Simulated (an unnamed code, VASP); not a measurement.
**GaSb: VASP beside the unnamed code**

INCAR

```
ALGO = Normal
DIPOL = 0.5 0.5 0.386
EDIFF = 1E-6
ENCUT = 400
GGA = PE
GGA_COMPAT = F
IDIPOL = 3
ISIF = 2
ISMEAR = 0
ISPIN = 2
IVDW = 12
LASPH = T
LCHARG = F
LDIPOL = T
LORBIT = 11
LREAL = F
LWAVE = F
MAGMOM = 0.2 0.2 0.2 0.2
NBANDS = 30
NELM = 200
NELMDL = -8
PREC = Accurate
SIGMA = 0.05
```

KPOINTS

```
k-points
0
Gamma
  6 6 1
```

Contents of POSCAR:

```
GaSb
1.0
    4.3491655393      0.0000000000      0.0000000000
   -2.1745827696      3.7664878423      0.0000000000
    0.0000000000      0.0000000000     18.9102905197
Ga Sb
2 2
Direct
    0.3333333333      0.6666666667      0.2752546427
    1.3333333333      0.6666666667      0.5346449072
    0.6666666667      0.3333333333      0.2379656725
    1.0000000000      1.0000000000      0.4973559370
```

Input for the unnamed code:

```yaml
crystal:
  lattice:
    - [4.3491655393, 0.0, 0.0]
    - [-2.1745827696, 3.7664878423, 0.0]
    - [0.0, 0.0, 18.9102905197]
  atoms:
    - { symbol: Ga, position: [0.3333333333, 0.6666666667, 0.2752546427], spin: 0.2 }
    - { symbol: Sb, position: [0.6666666667, 0.3333333333, 0.2379656725], spin: 0.2 }
    - { symbol: Ga, position: [1.3333333333, 0.6666666667, 0.5346449072], spin: 0.2 }
    - { symbol: Sb, position: [1.0, 1.0, 0.497355937], spin: 0.2 }
kpoints:
  mp_grid: { grid: [6, 6, 1] }
hamiltonian:
  xc: pbe
  pseudopotentials: { kind: paw, paw: { folder: soft_1 } }
  dispersion: d3bj
scf:
  occupations: { method: gaussian, width: 0.05 }
  algorithm: direct_min
output:
  forces: true
  eigenvalues: true
efield:
  axis: 3
  dipole_correction: true
  ramp_width: 0.04
magnetization:
  spin_polarized: true
```

Alike in both runs: task single point; functional PBE; dispersion D3(BJ); k mesh 6 × 6 × 1; occupations gaussian, width 0.05 eV; collinear spin.

|  | VASP | unnamed code |
| --- | --- | --- |
| version | VASP 6.6.1 | unnamed code |
| potentials or method | VASP PAW PBE potentials, release 64 (Ga_d, Sb) | scalar-relativistic, plane waves, PAW |
| plane-wave cutoff (eV) | 400 | 420 |
| valence electrons in the cell | 36 | 56 |

The unnamed code gave:

| Property | Result |
| --- | --- |
| gap on the k mesh at the Fermi level (eV) | 0.46 |
| rms of the force components (eV/Å) | 0.049 |
| net moment per atom (μB) | 0.00 |

Question: Estimate VASP's values.

Answer: gap on the k mesh at the Fermi level (eV): 0.44; rms of the force components (eV/Å): 0.054; net moment per atom (μB): 0.00.

VASP's potentials hold 36 valence electrons a cell and the unnamed code's 56, so a difference there can come from the potentials and not from the codes. The unnamed code's warnings: seeded moment not kept.

Spin-orbit coupling is off throughout.

Cost of the runs:

|  | VASP | unnamed code |
| --- | --- | --- |
| wall time | not given | 31 s |
| run on | 1 core | 1 thread |
| processor | Intel Xeon Platinum 8488C (Sapphire Rapids) | Intel Xeon 6975P-C (Granite Rapids) |
| launch command | `mpirun -np 1 vasp_std > vasp.out` | `dft run input.yaml --threads 1 --pin off --max-ram 3072MiB --backend cpu --events-out ev --progress --plain --runs-dir out` |

Each time is that of a single run on a shared host, so it is rough. A time includes anything else that the run computed. The unnamed code was a development build.
